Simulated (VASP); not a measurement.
Set up this calculation in VASP 6.6.1, as the native input.

- Task: single point
- Functional: PBE
- Potentials or basis: VASP PAW PBE potentials, release 64 (Fe_sv)
- Cutoff: 690 eV
- k mesh: 11 × 11 × 11
- Occupations: fermi-dirac, width 0.05 eV
- Spin: collinear spin, ferromagnetic start
- Starting moments: [0.8] μB
- Fixed moment: 0.8 μB
- Dipole correction: no
- Further INCAR settings: ALGO = Normal; EDIFF = 1e-06; NBANDS = 18

The structure of Fe lies in POSCAR:

```
Fe
1.0
    0.0000000000      1.9417396906      1.9651051623
    1.4984397099      0.0000000000      1.9651051623
    1.4984397099      1.9417396906      0.0000000000
Fe
1
Direct
    0.0000000000      0.0000000000      0.0000000000
```

The input as run:

INCAR

```
ALGO = Normal
EDIFF = 1E-6
ENCUT = 690
GGA = PE
GGA_COMPAT = False
ISIF = 2
ISMEAR = -1
ISPIN = 2
LASPH = True
LCHARG = False
LMAXMIX = 4
LORBIT = 11
LREAL = False
LWAVE = False
MAGMOM = 0.8
NBANDS = 18
NELM = 200
NUPDOWN = 0.8
PREC = Accurate
SIGMA = 0.05
```

KPOINTS

```
k-points
0
Gamma
  11 11 11
```

Potentials or basis: VASP PAW PBE potentials, release 64 (Fe_sv).

Launch:

```sh
$ cat potpaw_PBE.64/Fe_sv/POTCAR > POTCAR
$ mpirun -np 1 vasp_std > vasp.out
```

Results of the run:

The pressure is -18.1 GPa, the net moment is 0.80 μB per cell and the site moments are Fe +0.83 μB. The valence electrons inside the program's atomic spheres are Fe 13.74.

Caveat: the stress differs along the axes, from -24 to -9 GPa; the total moment is fixed, so each spin has its own Fermi level and the state may be an excited one.

It took 68 s on 1 thread of Intel(R) Xeon(R) Platinum 8259CL CPU @ 2.50GHz (Skylake/Cascade Lake), with other jobs on the host, peak memory 0.22 GiB.
